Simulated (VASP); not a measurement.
A run of VASP 6.6.1 is set up as follows.

POSCAR

```
H3CN
1.0
    7.6630940000      0.0000000000      0.0000000000
    0.0000000000      7.6630940000      0.0000000000
    0.0000000000      0.0000000000      7.6630940000
N C H
6 6 18
Direct
    0.3505503130      0.4481218683      1.1562431571
    0.4367948507      0.4472605974      1.0410546967
    0.6576325437      0.8974703951      0.7361778415
    0.5843723175      0.8247191017      0.6387759305
    0.7217450288      0.2213596753      0.2830710415
    0.7771926065      0.2084406116      0.4143757078
    0.1790269048      0.5399516175      0.6460836837
    0.0042933050      0.5436446428      0.7362169902
    0.8345323703      0.6225553282      0.2431393899
    0.9033948951      0.8011124488      0.2168314783
    0.3449520520      0.9476850995      0.2492596332
    0.3170259950      0.9603562217      0.0482442209
    0.2229647711      0.4046668356      0.6218115033
    0.1802666129      0.6183011718      0.5211080537
    0.2794432640      0.6126246135      0.7181694496
   -0.0448252364      0.6713737297      0.7828169666
   -0.1136486124      0.4849085761      0.6710605403
   -0.0101134085      0.4656343769      0.8547200387
    0.8135356293      0.5565376074      0.1292167367
    0.9161443146      0.5311823136      0.3186049917
    0.7025360775      0.6127420595      0.3091440611
    0.9389810434      0.8765389019      0.3274656425
    1.0275484028      0.7881933851      0.1581737089
    0.8166544740      0.8878398203      0.1411962322
    0.3389362051      1.0823957007      0.2926494181
    0.2519478425      0.8664907412      0.3151207593
    0.4727463868      0.9001325052      0.2884344104
    0.3075911636      0.8381470983     -0.0255379877
    0.1921678111      1.0144596947      0.0228497784
    0.4129663554      1.0359784181     -0.0036277775
```

File INCAR.step1:

```
SYSTEM = H3CN
PREC = Accurate
ENCUT = 580
ISMEAR = -1
SIGMA = 0.05
LREAL = .False.
LASPH = .True.
NELM = 120
NBANDS = 57
GGA = PE
ALGO = Normal
EDIFF = 1E-5
LWAVE = .True.
LCHARG = .False.
GGA_COMPAT = .False.
```

INCAR.step2

```
SYSTEM = H3CN
PREC = Accurate
ENCUT = 580
EDIFF = 1E-6
ISMEAR = -1
SIGMA = 0.05
LREAL = .False.
LASPH = .True.
NELM = 120
ALGO = Normal
ISIF = 2
LWAVE = .False.
LCHARG = .False.
METAGGA = R2SCAN
LMIXTAU = .True.
NBANDS = 57
ISTART = 1
GGA_COMPAT = .False.
```

The input KPOINTS:

```
regular mesh
0
Gamma
  1 1 1
  0 0 0
```

Potentials or basis: VASP PAW PBE potentials, release 64 (N, C, H).

Command:

```console
$ cat potpaw_PBE.64/N/POTCAR potpaw_PBE.64/C/POTCAR potpaw_PBE.64/H/POTCAR > POTCAR
$ cp INCAR.step1 INCAR
$ mpirun -np 1 vasp_gam > vasp.out
$ cp INCAR.step2 INCAR
$ mpirun -np 1 vasp_gam > vasp.out
```

(1) Estimate the largest force.

(2) What does it give for the pressure?

## Answers

(1) 3.685 eV/Å.

(2) 1.4 GPa.

Caveat: the k points lie up to 0.82 Å⁻¹ apart, too coarse for converged energies, forces and pressures; the standard files for N, O and F lose accuracy on very short bonds; the atoms stand as in a frame of molecular dynamics; the PAW data sets were made with another functional, which shifts forces and pressure a little.

Cost: the r2SCAN single point behind this (30 atoms in its input) took 7.6 min (wall time) on one MPI rank of Intel Xeon 8259CL. The host was shared with other jobs.
